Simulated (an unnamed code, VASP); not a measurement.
# Ga in VASP and in the unnamed code

INCAR

```
  ALGO = Fast
  EDIFF = 1E-6
  ENCUT = 520
  GGA = PS
  ISIF = 2
  ISMEAR = 0
  LASPH = True
  LCHARG = True
  LELF = True
  LREAL = False
  LVHAR = True
  LWAVE = False
  NBANDS = 12
  NELM = 60
  PREC = Accurate
  SIGMA = 0.15
```

Contents of KPOINTS:

```
k-points
0
Gamma
  26 26 26
```

POSCAR

```
Ga
1.0
   -1.4232352670      1.4232352670      2.1691565197
    1.4232352670     -1.4232352670      2.1691565197
    1.4232352670      1.4232352670     -2.1691565197
Ga
1
Direct
    0.0000000000      0.0000000000      0.0000000000
```

Input for the unnamed code:

```yaml
crystal:
  lattice:
    - [-1.423235267, 1.423235267, 2.1691565197]
    - [1.423235267, -1.423235267, 2.1691565197]
    - [1.423235267, 1.423235267, -2.1691565197]
  atoms:
    - { symbol: Ga, position: [0.0, 0.0, 0.0] }
basis:
  ecutwfc: 420
kpoints:
  mp_grid: { grid: [26, 26, 26] }
hamiltonian:
  xc: pbesol
scf:
  occupations: { method: gaussian, width: 0.15 }
output:
  forces: true
  stress: true
  eigenvalues: true
```

Alike in both runs: task single point; functional PBEsol; k mesh 26 × 26 × 26; occupations gaussian, width 0.15 eV; no spin polarisation.

|  | VASP | unnamed code |
| --- | --- | --- |
| version | VASP 6.6.1 | unnamed code |
| potentials or method | VASP PAW PBE potentials, release 64 (Ga_d) | scalar-relativistic, plane waves, PAW |
| plane-wave cutoff (eV) | 520 | 420 |
| valence electrons in the cell | 13 | 13 |

|  | VASP | unnamed code | unnamed code less VASP |
| --- | --- | --- | --- |
| gap on the k mesh at the Fermi level (eV) | none | none | - |
| pressure (GPa) | 0.6 | 0.4 | -0.12 |
| traceless stress, the component that is largest in VASP (GPa) | 0.24 | 0.25 | +0.006 |

VASP's potentials were made for PBE, not for PBEsol. A gap of «none» marks a metal or a gap that the smearing closes.

Time and hardware:

|  | VASP | unnamed code |
| --- | --- | --- |
| wall time | not given | 12 s |
| run on | 1 core | 1 thread |
| processor | Intel Xeon 6975P-C (Granite Rapids) | Arm Neoverse V2 |
| launch command | `mpirun -np 1 vasp_std > vasp.out` | `dft run input.yaml --threads 1 --pin off --max-ram 2560MiB --backend cpu --events-out ev --progress --plain --runs-dir out` |

Each time is that of a single run on a shared host, so it is rough. A run may also have computed things that aren't shown. The unnamed code was a development build. These times show the scale of the cost.
